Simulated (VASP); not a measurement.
# NaCl (Pm-3m) in VASP: notebook

Runs on NaCl. Level: PBE. Tasks: single point.

All numbers are computed with VASP 6.6.1; they aren't measurements. Logs are shortened: lines on timing, memory, paths and dates and some standing lists are left out, and cuts for length are marked.

## 1. The cell of the first run

It takes space group Pm-3m (No. 221, cubic). The conventional cell has a = 3.537 Å, b = 3.537 Å, c = 3.537 Å, α = 90.00°, β = 90.00°, γ = 90.00°. Within 4.0 Å of Na (site symmetry m-3m) lie 8 Cl at 3.06 Å and 6 Na at 3.54 Å. Cl (site symmetry m-3m) has 8 Na at 3.06 Å and 6 Cl at 3.54 Å within 4.0 Å.

## 2. Single point, PBE (Rb replaced by Na, lengths x 0.899, strained)

File INCAR:

```
  ALGO = Normal
  EDIFF = 1E-6
  ENCUT = 500
  GGA = PE
  GGA_COMPAT = False
  ISIF = 2
  ISMEAR = 0
  LASPH = True
  LCHARG = False
  LREAL = False
  LWAVE = False
  NBANDS = 14
  NELM = 120
  PREC = Accurate
  SIGMA = 0.1
```

File KPOINTS:

```
k-points
0
Gamma
  6 6 6
```

File POSCAR:

```
NaCl
1.0
    3.5372030117      0.0000000000      0.0000000000
    0.0000000000      3.5372030117      0.0000000000
    0.0000000000      0.0000000000      3.5372030117
Na Cl
1 1
Direct
    0.0000000000      0.0000000000      0.0000000000
    0.5000000000      0.5000000000      0.5000000000
```

Potentials or basis: VASP PAW PBE potentials, release 64 (Na_pv, Cl).

Started as:

```
$ cat potpaw_PBE.64/Na_pv/POTCAR potpaw_PBE.64/Cl/POTCAR > POTCAR
$ mpirun -np 1 vasp_std > vasp.out
```

OUTCAR:

```text
EDIFF = 1E-6
   ENCUT = 500
   GGA = PE
   ISIF = 2
   ISMEAR = 0
   LASPH = True
   LREAL = False
   NELM = 120
   PREC = Accurate

 ion  position               nearest neighbor table
   1  0.000  0.000  0.000-
   2  0.500  0.500  0.500-

  LATTYP: Found a simple cubic cell.
 ALAT       =     3.5372030117

  Lattice vectors:

 A1 = (   3.5372030117,   0.0000000000,   0.0000000000)
 A2 = (   0.0000000000,   3.5372030117,   0.0000000000)
 A3 = (   0.0000000000,   0.0000000000,   3.5372030117)

Analysis of symmetry for initial positions (statically):
=====================================================================
 Subroutine PRICEL returns:
 Original cell was already a primitive cell.

 Routine SETGRP: Setting up the symmetry group for a
 simple cubic supercell.

 Subroutine GETGRP returns: Found 48 space group operations
 (whereof 48 operations were pure point group operations)
 out of a pool of 48 trial point group operations.

The static configuration has the point symmetry O_h .

Analysis of symmetry for dynamics (positions and initial velocities):
=====================================================================
 Subroutine PRICEL returns:
 Original cell was already a primitive cell.

 Routine SETGRP: Setting up the symmetry group for a
 simple cubic supercell.

 Subroutine GETGRP returns: Found 48 space group operations
 (whereof 48 operations were pure point group operations)
 out of a pool of 48 trial point group operations.

The dynamic configuration has the point symmetry O_h .

 Subroutine INISYM returns: Found 48 space group operations
 (whereof 48 operations are pure point group operations),
 and found     1 'primitive' translations

----------------------------------------------------------------------------------------

                                     Primitive cell

  volume of cell :      44.2568

  direct lattice vectors                    reciprocal lattice vectors
     3.537203012  0.000000000  0.000000000     0.282709247  0.000000000  0.000000000
     0.000000000  3.537203012  0.000000000     0.000000000  0.282709247  0.000000000
     0.000000000  0.000000000  3.537203012     0.000000000  0.000000000  0.282709247

  length of vectors
     3.537203012  3.537203012  3.537203012     0.282709247  0.282709247  0.282709247

  position of ions in fractional coordinates (direct lattice)
     0.000000000  0.000000000  0.000000000
     0.500000000  0.500000000  0.500000000

  ion indices of the primitive-cell ions
   primitive index   ion index
                 1           1
                 2           2

----------------------------------------------------------------------------------------

 KPOINTS: k-points

Automatic generation of k-mesh.
 Grid dimensions read from file:
 generate k-points for:    6    6    6

 Generating k-lattice:

  Cartesian coordinates                     Fractional coordinates (reciprocal lattice)
     0.047118208  0.000000000  0.000000000     0.166666667  0.000000000  0.000000000
     0.000000000  0.047118208  0.000000000     0.000000000  0.166666667  0.000000000
     0.000000000  0.000000000  0.047118208     0.000000000  0.000000000  0.166666667

  Length of vectors
     0.047118208  0.047118208  0.047118208

  Shift w.r.t. Gamma in fractional coordinates (k-lattice)
     0.000000000  0.000000000  0.000000000

 Subroutine IBZKPT returns following result:
 ===========================================

 Found     20 irreducible k-points:

 Following reciprocal coordinates:
            Coordinates               Weight
  0.000000  0.000000  0.000000      1.000000
  0.166667  0.000000  0.000000      6.000000
  0.333333  0.000000  0.000000      6.000000
  0.500000  0.000000  0.000000      3.000000
  0.166667  0.166667  0.000000     12.000000
  0.333333  0.166667  0.000000     24.000000
[... 12 lines left out ...]
  0.500000  0.500000  0.333333      6.000000
  0.500000  0.500000  0.500000      1.000000
   k-points           NKPTS =     20   k-points in BZ     NKDIM =     20   number of bands    NBANDS=     14
   number of dos      NEDOS =    301   number of ions     NIONS =      2
   total plane-waves  NPLWV =  21952
   dimension x,y,z NGX =    28 NGY =   28 NGZ =   28
   dimension x,y,z NGXF=    56 NGYF=   56 NGZF=   56
   ions per type =               1   1
   NGX,Y,Z   is equivalent  to a cutoff of  13.16, 13.16, 13.16 a.u.
   NGXF,Y,Z  is equivalent  to a cutoff of  26.32, 26.32, 26.32 a.u.
 SYSTEM =  unknown system
   PREC   = accura    normal or accurate (medium, high low for compatibility)
   ISTART =      0    job   : 0-new  1-cont  2-samecut
   ICHARG =      2    charge: 1-file 2-atom 10-const
   ISPIN  =      1    spin polarized calculation?
   LNONCOLLINEAR =      F non collinear calculations
   LSORBIT =      F    spin-orbit coupling
   LASPH  =      T    aspherical Exc in radial PAW
   ENCUT  =  500.0 eV  36.75 Ry    6.06 a.u.   6.45  6.45  6.45*2*pi/ulx,y,z
   NELM   =    120;   NELMIN=  2; NELMDL= -5     # of ELM steps
   EDIFF  = 0.1E-05   stopping-criterion for ELM
   LREAL  =      F    real-space projection
   EDIFFG = 0.1E-04   stopping-criterion for IOM
   NSW    =      0    number of steps for IOM
   IBRION =     -1    ionic relax: 0-MD 1-quasi-New 2-CG
   NFREE  =      0    steps in history (QN), initial steepest desc. (CG)
   ISIF   =      2    stress and relaxation
   ISYM   =      2    0-nonsym 1-usesym 2-fastsym
   POTIM  = 0.5000    time-step for ionic-motion
   TEBEG  =    0.0;   TEEND  =   0.0 temperature during run
   PSTRESS=    0.0 pullay stress
   NELECT =      14.0000    total number of electrons
   NUPDOWN=      -1.0000    fix difference up-down
   EMIN   =  10.00;   EMAX   =-10.00  energy-range for DOS
   EFERMI =   0.00;   METHOD = LEGACY
   ISMEAR =     0;   SIGMA  =   0.10  broadening in eV -4-tet -1-fermi 0-gaus
   EFERMI_NEDOS =   21; number of points for ismear=-14 and -15
   IALGO  =     38    algorithm
   IMIX   =      4    mixing-type and parameters
     AMIX     =   0.40;   BMIX     =  1.00
     AMIX_MAG =   1.60;   BMIX_MAG =  1.00
  volume/ion in A,a.u.               =      22.13       149.33
  Fermi-wavevector in a.u.,A,eV,Ry     =   1.115469  2.107931 16.929337  1.244271
  Thomas-Fermi vector in A             =   2.252074
   LORBIT       =      0    0 simple, 1 ext, 2 COOP (PROOUT), +10 PAW based schemes
   GGA     = PE    functional components
   LHFCALC =     F    Hartree Fock is set to
   AEXX    =    0.0000 exact exchange contribution
   IVDW    =     0    specifies the selected vdW correction
   LEPSILON=     F    determine dielectric tensor
   LRPA    =     F    only Hartree local field effects (RPA)
 non-spin polarized calculation
 Gauss-broadening in eV      SIGMA  =   0.10
  energy-cutoff  :      500.00
  volume of cell :       44.26
 maximum number of plane-waves:      1141
 NGX is ok and might be reduce to    28
   NGX = 13   NGY = 13   NGZ = 13

 number of electron      13.9999983 magnetization

 Free energy of the ion-electron system (eV)
  ---------------------------------------------------
  ext. energy  EPLUGINS =         0.00000000
  ---------------------------------------------------
  free energy    TOTEN  =        -6.46615104 eV

  energy without entropy =       -6.46615104  energy(sigma->0) =       -6.46615104

 E-fermi :   0.7257     XC(G=0):  -8.3045

 val. band max:        0.2228421405   @ k =   0.5000   0.5000   0.0000
 cond. band min:       4.1039172250   @ k =   0.0000   0.0000   0.0000
 fundamental gap:      3.8810750845
 Fermi energy:         0.7256566828

 k-point     1 :       0.0000    0.0000    0.0000
  band No.  band energies     occupation
      1     -21.8850      2.00000
      2     -21.8850      2.00000
      3     -21.8850      2.00000
      4     -13.0540      2.00000
      5      -0.2441      2.00000
      6      -0.2441      2.00000
      7      -0.2441      2.00000
      8       4.1039      0.00000
      9       8.8296      0.00000
     10       8.8296      0.00000
     11      15.6307      0.00000
     12      15.6307      0.00000
     13      15.6307      0.00000
     14      16.0287      0.00000

 k-point     2 :       0.1667    0.0000    0.0000
  band No.  band energies     occupation
      1     -21.8940      2.00000
      2     -21.8842      2.00000
      3     -21.8842      2.00000
      4     -12.9762      2.00000
      5      -1.0006      2.00000
      6      -0.1901      2.00000
      7      -0.1901      2.00000
      8       4.8174      0.00000
      9       9.1274      0.00000
     10       9.3011      0.00000
     11      13.9529      0.00000
     12      13.9529      0.00000
     13      15.0723      0.00000
     14      16.2322      0.00000

 k-point     3 :       0.3333    0.0000    0.0000
  band No.  band energies     occupation
      1     -21.9120      2.00000
      2     -21.8826      2.00000
      3     -21.8826      2.00000
      4     -12.8121      2.00000
      5      -2.1234      2.00000
      6      -0.0779      2.00000
      7      -0.0779      2.00000
      8       6.0994      0.00000
      9       9.3367      0.00000
     10       9.9646      0.00000
     11      12.5180      0.00000
     12      12.5180      0.00000
     13      14.5192      0.00000
     14      15.9023      0.00000
[... 256 lines left out ...]
 k-point    19 :       0.5000    0.5000    0.3333
  band No.  band energies     occupation
      1     -21.9100      2.00000
      2     -21.9100      2.00000
      3     -21.9014      2.00000
      4     -12.2922      2.00000
      5      -1.6418      2.00000
      6      -1.6418      2.00000
      7      -1.1531      2.00000
      8       6.8033      0.00000
      9       7.9392      0.00000
     10       7.9392      0.00000
     11      12.7331      0.00000
     12      13.8340      0.00000
     13      15.4325      0.00000
     14      15.4325      0.00000

 k-point    20 :       0.5000    0.5000    0.5000
  band No.  band energies     occupation
      1     -21.9088      2.00000
      2     -21.9088      2.00000
      3     -21.9088      2.00000
      4     -12.2267      2.00000
      5      -1.5329      2.00000
      6      -1.5329      2.00000
      7      -1.5329      2.00000
      8       7.3405      0.00000
      9       7.3405      0.00000
     10       7.3405      0.00000
     11      11.6339      0.00000
     12      15.8200      0.00000
     13      15.8200      0.00000
     14      15.8200      0.00000

------------------------ aborting loop because EDIFF is reached ----------------------------------------

  FORCE on cell =-STRESS in cart. coord.  units (eV):
  Direction    XX          YY          ZZ          XY          YZ          ZX
  --------------------------------------------------------------------------------------
  -------------------------------------------------------------------------------------
  Total       -0.1912251     -0.1912251     -0.1912251     -0.0000000      0.0000000      0.0000000
  in kB       -6.9226984     -6.9226984     -6.9226984     -0.0000000      0.0000000      0.0000000
  external PRESSURE =      -6.9226984 kB  Pullay stress =       0.0000000 kB

 VOLUME and BASIS-vectors are now :
 -----------------------------------------------------------------------------
  energy-cutoff  :      500.00
  volume of cell :       44.26
      direct lattice vectors                 reciprocal lattice vectors
     3.537203012  0.000000000  0.000000000     0.282709247  0.000000000  0.000000000
     0.000000000  3.537203012  0.000000000     0.000000000  0.282709247  0.000000000
     0.000000000  0.000000000  3.537203012     0.000000000  0.000000000  0.282709247

 POSITION                                       TOTAL-FORCE (eV/Angst)
 -----------------------------------------------------------------------------------
      0.00000      0.00000      0.00000         0.000000      0.000000      0.000000
      1.76860      1.76860      1.76860         0.000000      0.000000      0.000000
 -----------------------------------------------------------------------------------
    total drift:                               -0.000000      0.000000      0.000000

  FREE ENERGIE OF THE ION-ELECTRON SYSTEM (eV)
  ---------------------------------------------------
  free  energy   TOTEN  =        -6.4661510406 eV

  energy  without entropy=       -6.4661510406  energy(sigma->0) =       -6.46615104
```

It took 18 s on 1 thread of Intel Xeon 8259CL, shared host; peak memory 0.15 GiB.

What came out:

```yaml
Free_energy: -6.4662 eV
Pressure: -0.7 GPa
Band_gap_on_the_k_mesh: 3.88 eV (least direct gap 4.35 eV)
```

Levels at points of the mesh, in eV from the valence-band top:
```
           k point  band 4  band 5  band 6  band 7  band 8  band 9  band 10  band 11
(0.00, 0.00, 0.00)  -13.28   -0.47   -0.47   -0.47    3.88    8.61     8.61    15.41
(0.50, 0.00, 0.00)  -12.95   -2.81   -0.24   -0.24    6.83    8.36    10.52    11.77
(0.50, 0.50, 0.00)  -12.70   -2.16   -2.16    0.00    5.54    9.82    10.83    10.83
(0.50, 0.50, 0.50)  -12.45   -1.76   -1.76   -1.76    7.12    7.12     7.12    11.41
```

Caveat: the cell differs from its parent crystal (Rb replaced by Na, lengths x 0.899, strained).

## 3. Single point, PBE (Rb replaced by Na, lengths x 0.899, strained)

File INCAR:

```
ALGO = Normal ; EDIFF = 1E-6
ENCUT = 500 ; GGA = PE
GGA_COMPAT = False ; ISIF = 2
ISMEAR = 0 ; LASPH = True
LCHARG = False ; LREAL = False
LWAVE = False ; NBANDS = 14
NELM = 120 ; PREC = Accurate
SIGMA = 0.02
```

KPOINTS is that of step 2.

POSCAR is that of step 2.

Potentials or basis: VASP PAW PBE potentials, release 64 (Na_pv, Cl).

Started as:

```
$ cat potpaw_PBE.64/Na_pv/POTCAR potpaw_PBE.64/Cl/POTCAR > POTCAR
$ mpirun -np 1 vasp_std > vasp.out
```

It took 16 s on 1 thread of Intel Xeon 8259CL, shared host; peak memory 0.15 GiB.

It converged, with:

```yaml
Free_energy: -6.4662 eV
Pressure: -0.7 GPa
Band_gap_on_the_k_mesh: 3.88 eV (least direct gap 4.35 eV)
```

Levels at points of the mesh, in eV from the valence-band top:
```
           k point  band 3  band 4  band 5  band 6  band 7  band 8  band 9  band 10  band 11  band 12
(0.00, 0.00, 0.00)  -22.11  -13.28   -0.47   -0.47   -0.47    3.88    8.61     8.61    15.41    15.41
(0.50, 0.00, 0.00)  -22.10  -12.95   -2.81   -0.24   -0.24    6.83    8.36    10.52    11.77    11.77
(0.50, 0.50, 0.00)  -22.10  -12.70   -2.16   -2.16    0.00    5.54    9.82    10.83    10.83    12.55
(0.50, 0.50, 0.50)  -22.13  -12.45   -1.76   -1.76   -1.76    7.12    7.12     7.12    11.41    15.60
```

Caveat: the cell differs from its parent crystal (Rb replaced by Na, lengths x 0.899, strained). A k mesh can miss the band edges.
